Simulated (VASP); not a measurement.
# Er4Br (I4/m) in VASP: notebook

The runs below take Er4Br through single point, with PBE.

Program: VASP 6.6.1. These are calculated values, not measurements. Logs are shortened: lines on timing, memory, paths and dates and some standing lists are left out, and cuts for length are marked.

## (1) The cell of the first run

The structure is tetragonal, space group I4/m (No. 87). Conventional cell: a = 7.360 Å, b = 7.360 Å, c = 5.652 Å, α = 90.00°, β = 90.00°, γ = 90.00°. Er (site symmetry m) has 3 Br at 2.91 to 3.91 Å and 11 Er at 3.14 to 4.11 Å within 4.2 Å. Br (site symmetry 4/m) has 12 Er at 2.91 to 3.91 Å within 4.0 Å.

The cell was generated, and may not be a known phase.

## (2) Single point, PBE

The input, INCAR:

```
PREC = Accurate ; ENCUT = 500
EDIFF = 1E-6 ; ISMEAR = 0
SIGMA = 0.2 ; LREAL = False
LASPH = True ; NELM = 200
ALGO = Normal ; ISIF = 2
LWAVE = False ; LCHARG = False
GGA = PE ; NBANDS = 30
GGA_COMPAT = False ; LMAXMIX = 6
```

The input, KPOINTS:

```
regular mesh
0
Gamma
  4 4 4
```

The input, POSCAR:

```
Er4Br
1.0
   -3.6799144666      3.6799144666      2.8258297347
    3.6799144666     -3.6799144666      2.8258297347
    3.6799144666      3.6799144666     -2.8258297347
Er Br
4 1
Direct
    0.6396669056      0.1613954398      0.8010623454
    0.8386045602      0.6396669056      0.4782714658
    0.3603330944      0.8386045602      0.1989376546
    0.1613954398      0.3603330944      0.5217285342
    0.0000000000      0.0000000000      0.0000000000
```

Potentials or basis: VASP PAW PBE potentials, release 64 (Er_3, Br), 4f in core.

Command:

```
cat potpaw_PBE.64/Er_3/POTCAR potpaw_PBE.64/Br/POTCAR > POTCAR
mpirun -np 1 vasp_std > vasp.out
```

OUTCAR:

```text
PREC = Accurate
   ENCUT = 500
   EDIFF = 1E-6
   ISMEAR = 0
   LREAL = False
   LASPH = True
   NELM = 200
   ISIF = 2
   GGA = PE

 ion  position               nearest neighbor table
   1  0.640  0.161  0.801-   5 2.91   3 3.14   3 3.51   3 3.51   2 3.59   4 3.59   2 3.59   4 3.59

   2  0.839  0.640  0.478-   5 2.91   4 3.14   4 3.51   4 3.51   1 3.59   3 3.59   1 3.59   3 3.59

   3  0.360  0.839  0.199-   5 2.91   1 3.14   1 3.51   1 3.51   4 3.59   2 3.59   4 3.59   2 3.59

   4  0.161  0.360  0.522-   5 2.91   2 3.14   2 3.51   2 3.51   3 3.59   1 3.59   3 3.59   1 3.59

   5  0.000  0.000  0.000-   4 2.91   2 2.91   3 2.91   1 2.91

  LATTYP: Found a body centered tetragonal cell.
 ALAT       =     7.3598289332
 C/A-ratio  =     0.7679063631

  Lattice vectors:

 A1 = (  -3.6799144666,   3.6799144666,   2.8258297347)
 A2 = (   3.6799144666,  -3.6799144666,   2.8258297347)
 A3 = (   3.6799144666,   3.6799144666,  -2.8258297347)

Analysis of symmetry for initial positions (statically):
=====================================================================
 Subroutine PRICEL returns:
 Original cell was already a primitive cell.

 Routine SETGRP: Setting up the symmetry group for a
 body centered tetragonal supercell.

 Subroutine GETGRP returns: Found  8 space group operations
 (whereof  8 operations were pure point group operations)
 out of a pool of 16 trial point group operations.

The static configuration has the point symmetry C_4h.

Analysis of symmetry for dynamics (positions and initial velocities):
=====================================================================
 Subroutine PRICEL returns:
 Original cell was already a primitive cell.

 Routine SETGRP: Setting up the symmetry group for a
 body centered tetragonal supercell.

 Subroutine GETGRP returns: Found  8 space group operations
 (whereof  8 operations were pure point group operations)
 out of a pool of 16 trial point group operations.

The dynamic configuration has the point symmetry C_4h.

 Subroutine INISYM returns: Found  8 space group operations
 (whereof  8 operations are pure point group operations),
 and found     1 'primitive' translations

----------------------------------------------------------------------------------------

                                     Primitive cell

  volume of cell :     153.0670

  direct lattice vectors                    reciprocal lattice vectors
    -3.679914467  3.679914467  2.825829735     0.000000000  0.135872723  0.176939181
     3.679914467 -3.679914467  2.825829735     0.135872723  0.000000000  0.176939181
     3.679914467  3.679914467 -2.825829735     0.135872723  0.135872723  0.000000000

  length of vectors
     5.921896204  5.921896204  5.921896204     0.223089379  0.223089379  0.192153048

  position of ions in fractional coordinates (direct lattice)
     0.639666906  0.161395440  0.801062345
     0.838604560  0.639666906  0.478271466
     0.360333094  0.838604560  0.198937655
     0.161395440  0.360333094  0.521728534
     0.000000000  0.000000000  0.000000000

  ion indices of the primitive-cell ions
   primitive index   ion index
                 1           1
                 2           2
                 3           3
                 4           4
                 5           5

----------------------------------------------------------------------------------------

 KPOINTS: regular mesh

Automatic generation of k-mesh.
 Grid dimensions read from file:
 generate k-points for:    4    4    4

 Generating k-lattice:

  Cartesian coordinates                     Fractional coordinates (reciprocal lattice)
     0.000000000  0.033968181  0.044234795     0.250000000  0.000000000  0.000000000
     0.033968181  0.000000000  0.044234795     0.000000000  0.250000000  0.000000000
     0.033968181  0.033968181  0.000000000     0.000000000  0.000000000  0.250000000

  Length of vectors
     0.055772345  0.055772345  0.048038262

  Shift w.r.t. Gamma in fractional coordinates (k-lattice)
     0.000000000  0.000000000  0.000000000

 Subroutine IBZKPT returns following result:
 ===========================================

 Found     14 irreducible k-points:

 Following reciprocal coordinates:
            Coordinates               Weight
  0.000000  0.000000  0.000000      1.000000
  0.250000  0.000000  0.000000      8.000000
  0.500000  0.000000  0.000000      4.000000
  0.250000  0.250000  0.000000      8.000000
  0.500000  0.250000  0.000000      8.000000
 -0.250000  0.500000  0.000000      8.000000
 -0.250000  0.250000  0.000000      4.000000
  0.500000  0.500000  0.000000      2.000000
  0.250000  0.250000  0.250000      2.000000
 -0.250000  0.250000  0.250000      4.000000
  0.500000  0.500000  0.250000      4.000000
 -0.250000  0.500000  0.250000      8.000000
 -0.250000 -0.250000  0.250000      2.000000
  0.500000  0.500000  0.500000      1.000000
   k-points           NKPTS =     14   k-points in BZ     NKDIM =     14   number of bands    NBANDS=     30
   number of dos      NEDOS =    301   number of ions     NIONS =      5
   total plane-waves  NPLWV = 110592
   dimension x,y,z NGX =    48 NGY =   48 NGZ =   48
   dimension x,y,z NGXF=    96 NGYF=   96 NGZF=   96
   ions per type =               4   1
   NGX,Y,Z   is equivalent  to a cutoff of  13.48, 13.48, 13.48 a.u.
   NGXF,Y,Z  is equivalent  to a cutoff of  26.95, 26.95, 26.95 a.u.
 SYSTEM =  unknown system
   PREC   = accura    normal or accurate (medium, high low for compatibility)
   ISTART =      0    job   : 0-new  1-cont  2-samecut
   ICHARG =      2    charge: 1-file 2-atom 10-const
   ISPIN  =      1    spin polarized calculation?
   LNONCOLLINEAR =      F non collinear calculations
   LSORBIT =      F    spin-orbit coupling
   LASPH  =      T    aspherical Exc in radial PAW
   ENCUT  =  500.0 eV  36.75 Ry    6.06 a.u.  10.80 10.80 10.80*2*pi/ulx,y,z
   NELM   =    200;   NELMIN=  2; NELMDL= -5     # of ELM steps
   EDIFF  = 0.1E-05   stopping-criterion for ELM
   LREAL  =      F    real-space projection
   EDIFFG = 0.1E-04   stopping-criterion for IOM
   NSW    =      0    number of steps for IOM
   IBRION =     -1    ionic relax: 0-MD 1-quasi-New 2-CG
   NFREE  =      0    steps in history (QN), initial steepest desc. (CG)
   ISIF   =      2    stress and relaxation
   ISYM   =      2    0-nonsym 1-usesym 2-fastsym
   POTIM  = 0.5000    time-step for ionic-motion
   TEBEG  =    0.0;   TEEND  =   0.0 temperature during run
   PSTRESS=    0.0 pullay stress
   NELECT =      43.0000    total number of electrons
   NUPDOWN=      -1.0000    fix difference up-down
   EMIN   =  10.00;   EMAX   =-10.00  energy-range for DOS
   EFERMI =   0.00;   METHOD = LEGACY
   ISMEAR =     0;   SIGMA  =   0.20  broadening in eV -4-tet -1-fermi 0-gaus
   EFERMI_NEDOS =   21; number of points for ismear=-14 and -15
   IALGO  =     38    algorithm
   IMIX   =      4    mixing-type and parameters
     AMIX     =   0.40;   BMIX     =  1.00
     AMIX_MAG =   1.60;   BMIX_MAG =  1.00
  volume/ion in A,a.u.               =      30.61       206.59
  Fermi-wavevector in a.u.,A,eV,Ry     =   1.072187  2.026139 15.641051  1.149585
  Thomas-Fermi vector in A             =   2.207950
   LORBIT       =      0    0 simple, 1 ext, 2 COOP (PROOUT), +10 PAW based schemes
   GGA     = PE    functional components
   LHFCALC =     F    Hartree Fock is set to
   AEXX    =    0.0000 exact exchange contribution
   IVDW    =     0    specifies the selected vdW correction
   LEPSILON=     F    determine dielectric tensor
   LRPA    =     F    only Hartree local field effects (RPA)
 non-spin polarized calculation
 Gauss-broadening in eV      SIGMA  =   0.20
  energy-cutoff  :      500.00
  volume of cell :      153.07
 maximum number of plane-waves:      3902
 NGX is ok and might be reduce to    48
   NGX = 21   NGY = 21   NGZ = 21

 number of electron      43.0000005 magnetization

 Free energy of the ion-electron system (eV)
  ---------------------------------------------------
  ext. energy  EPLUGINS =         0.00000000
  ---------------------------------------------------
  free energy    TOTEN  =       -20.39439449 eV

  energy without entropy =      -20.27177286  energy(sigma->0) =      -20.33308368

 E-fermi :   3.3513     XC(G=0):  -9.5850

 val. band max:        3.3498723350   @ k =  -0.2500   0.5000   0.2500
 cond. band min:       3.4415134390   @ k =   0.2500   0.2500   0.0000
 fundamental gap:      0.0916411040
 Fermi energy:         3.3512947791

 k-point     1 :       0.0000    0.0000    0.0000
  band No.  band energies     occupation
      1     -21.7896      2.00000
      2     -21.7727      2.00000
      3     -21.7727      2.00000
      4     -21.7636      2.00000
      5     -21.6874      2.00000
      6     -21.6858      2.00000
[... 22 lines left out ...]
     29       5.8600      0.00000
     30       5.9636      0.00000

 k-point     2 :       0.2500    0.0000    0.0000
  band No.  band energies     occupation
      1     -21.8293      2.00000
      2     -21.8257      2.00000
      3     -21.7862      2.00000
      4     -21.7428      2.00000
      5     -21.6946      2.00000
      6     -21.6885      2.00000
[... 22 lines left out ...]
     29       5.4861      0.00000
     30       5.9280      0.00000

 k-point     3 :       0.5000    0.0000    0.0000
  band No.  band energies     occupation
      1     -21.8569      2.00000
      2     -21.8518      2.00000
      3     -21.7572      2.00000
      4     -21.7304      2.00000
      5     -21.6978      2.00000
      6     -21.6958      2.00000
[... 22 lines left out ...]
     29       5.5396      0.00000
     30       5.7665      0.00000

 k-point     4 :       0.2500    0.2500    0.0000
  band No.  band energies     occupation
      1     -21.8634      2.00000
      2     -21.8065      2.00000
      3     -21.8045      2.00000
      4     -21.7330      2.00000
      5     -21.7096      2.00000
      6     -21.6770      2.00000
[... 286 lines left out ...]
     29       5.6208      0.00000
     30       5.7591      0.00000

 k-point    13 :      -0.2500   -0.2500    0.2500
  band No.  band energies     occupation
      1     -21.8720      2.00000
      2     -21.7960      2.00000
      3     -21.7960      2.00000
      4     -21.7668      2.00000
      5     -21.6925      2.00000
      6     -21.6555      2.00000
[... 22 lines left out ...]
     29       5.2418      0.00000
     30       5.2604      0.00000

 k-point    14 :       0.5000    0.5000    0.5000
  band No.  band energies     occupation
      1     -21.8472      2.00000
      2     -21.8326      2.00000
      3     -21.7786      2.00000
      4     -21.7333      2.00000
      5     -21.7333      2.00000
      6     -21.6206      2.00000
[... 22 lines left out ...]
     29       5.6759      0.00000
     30       5.6791      0.00000

------------------------ aborting loop because EDIFF is reached ----------------------------------------

  FORCE on cell =-STRESS in cart. coord.  units (eV):
  Direction    XX          YY          ZZ          XY          YZ          ZX
  --------------------------------------------------------------------------------------
  -------------------------------------------------------------------------------------
  Total        0.4066396      0.4066396      0.3352661     -0.0000017     -0.0000000      0.0000000
  in kB        4.2563647      4.2563647      3.5092862     -0.0000177     -0.0000000      0.0000000
  external PRESSURE =       4.0073385 kB  Pullay stress =       0.0000000 kB

 VOLUME and BASIS-vectors are now :
 -----------------------------------------------------------------------------
  energy-cutoff  :      500.00
  volume of cell :      153.07
      direct lattice vectors                 reciprocal lattice vectors
    -3.679914467  3.679914467  2.825829735     0.000000000  0.135872723  0.176939181
     3.679914467 -3.679914467  2.825829735     0.135872723  0.000000000  0.176939181
     3.679914467  3.679914467 -2.825829735     0.135872723  0.135872723  0.000000000

 POSITION                                       TOTAL-FORCE (eV/Angst)
 -----------------------------------------------------------------------------------
      1.18784      4.70784      0.00000         0.042916     -0.027436     -0.000000
      1.02792      2.49207      2.82583        -0.027436     -0.042916     -0.000000
      2.49207     -1.02792      2.82583        -0.042916      0.027436      0.000000
      2.65199      1.18784      0.00000         0.027436      0.042916      0.000000
      0.00000      0.00000      0.00000        -0.000000      0.000000      0.000000
 -----------------------------------------------------------------------------------
    total drift:                               -0.000000     -0.000000      0.000000

  FREE ENERGIE OF THE ION-ELECTRON SYSTEM (eV)
  ---------------------------------------------------
  free  energy   TOTEN  =       -20.3943944925 eV

  energy  without entropy=      -20.2717728644  energy(sigma->0) =      -20.33308368
```

Run time: 62 s. Hardware: 1 thread of Intel Xeon 6975P-C (Granite Rapids), shared host; peak memory 0.34 GiB.

What came out:

| Item | Value |
| --- | --- |
| Free energy | -20.3944 eV |
| Pressure | 0.4 GPa |
| Largest force | 0.051 eV/Å |
| Band gap on the k mesh | zero (an odd number of electrons rules out a gap without spin polarisation) |

Forces on the atoms (eV/Å):
```
Er   0.043 -0.027  0.000
Er  -0.027 -0.043  0.000
Er  -0.043  0.027  0.000
Er   0.027  0.043  0.000
Br   0.000  0.000  0.000
```

Levels at points of the mesh, in eV from the Fermi level:
| k point | band 19 | band 20 | band 21 | band 22 | band 23 | band 24 | band 25 | band 26 |
| --- | --- | --- | --- | --- | --- | --- | --- | --- |
| (0.00, 0.00, 0.00) | -0.55 | -0.54 | -0.49 | 0.25 | 0.52 | 0.52 | 1.21 | 1.70 |
| (0.50, 0.00, 0.00) | -1.27 | -0.37 | -0.29 | -0.04 | 0.39 | 0.84 | 0.88 | 1.28 |
| (0.50, 0.50, 0.00) | -1.02 | -0.60 | -0.44 | -0.37 | 0.30 | 0.91 | 1.46 | 1.52 |
| (0.50, 0.50, 0.50) | -1.39 | -1.39 | -0.29 | 0.29 | 0.37 | 0.37 | 0.43 | 0.79 |

Caveat: spin-orbit coupling is left out, which moves the levels of the heavy elements; the 4f electrons are frozen in the core, so they carry no moment and show no levels; an odd number of electrons without spin polarisation forces a metal; a magnetic or distorted state may lie lower; the run has no spin polarisation. Spin polarisation is off, so any magnetic state and its effect on volume and gap are missing.

## (3) Single point, PBE

The input, INCAR:

```
PREC = Accurate ; ENCUT = 500
EDIFF = 1E-6 ; ISMEAR = 0
SIGMA = 0.1 ; LREAL = False
LASPH = True ; NELM = 200
ALGO = Normal ; ISIF = 2
LWAVE = False ; LCHARG = True
GGA = PE ; LELF = True
LVHAR = True ; NBANDS = 30
GGA_COMPAT = False ; LMAXMIX = 6
```

The input, KPOINTS:

```
Automatic mesh
0
Gamma
  4 4 4
```

The input, POSCAR:

```
Er4Br
1.0
   -3.6799144666      3.6799144666      2.8258297347
    3.6799144666     -3.6799144666      2.8258297347
    3.6799144666      3.6799144666     -2.8258297347
Er Br
4 1
Direct
    0.3603330944      0.1613954398      0.5217285342
    0.1613954398      0.6396669056      0.8010623454
    0.6396669056      0.8386045602      0.4782714658
    0.8386045602      0.3603330944      0.1989376546
    0.0000000000      0.0000000000      0.0000000000
```

Potentials or basis: VASP PAW PBE potentials, release 64 (Er_3, Br), 4f in core.

Command:

```
cat potpaw_PBE.64/Er_3/POTCAR potpaw_PBE.64/Br/POTCAR > POTCAR
mpirun -np 1 vasp_std > vasp.out
```

Wall time 79 s (1 thread of Intel Xeon 6975P-C (Granite Rapids), shared host); peak memory 0.33 GiB.

The run converged. Its results:

```yaml
Free_energy: -20.3490 eV
Pressure: 0.4 GPa
Largest_force: 0.037 eV/Å
Band_gap_on_the_k_mesh: zero (an odd number of electrons rules out a gap without spin polarisation)
```

Forces in eV/Å, atoms in the order of the input:
```
Er   0.027  0.024  0.000
Er  -0.024  0.027  0.000
Er  -0.027 -0.024  0.000
Er   0.024 -0.027  0.000
Br   0.000  0.000  0.000
```

Stress tensor (GPa, compression positive):
```
0.35 0.00 0.00
0.00 0.35 0.00
0.00 0.00 0.44
```

Levels at points of the mesh, in eV from the Fermi level:
| k point | band 17 | band 18 | band 19 | band 20 | band 21 | band 22 | band 23 | band 24 | band 25 | band 26 |
| --- | --- | --- | --- | --- | --- | --- | --- | --- | --- | --- |
| (0.00, 0.00, 0.00) | -4.47 | -0.54 | -0.54 | -0.52 | -0.47 | 0.27 | 0.53 | 0.53 | 1.23 | 1.72 |
| (0.50, 0.00, 0.00) | -2.37 | -1.73 | -1.25 | -0.35 | -0.27 | -0.02 | 0.41 | 0.86 | 0.90 | 1.30 |
| (0.50, 0.50, 0.00) | -2.57 | -2.29 | -1.00 | -0.58 | -0.42 | -0.35 | 0.32 | 0.93 | 1.47 | 1.54 |
| (0.50, 0.50, 0.50) | -1.93 | -1.89 | -1.37 | -1.37 | -0.27 | 0.30 | 0.39 | 0.39 | 0.45 | 0.80 |

Caveat: spin-orbit coupling is left out, which moves the levels of the heavy elements; the 4f electrons are frozen in the core, so they carry no moment and show no levels; an odd number of electrons without spin polarisation forces a metal; a magnetic or distorted state may lie lower; the run has no spin polarisation. Spin polarisation is off, so any magnetic state and its effect on volume and gap are missing.

The gap in the log of VASP goes by the Fermi energy; the results here count the filled bands.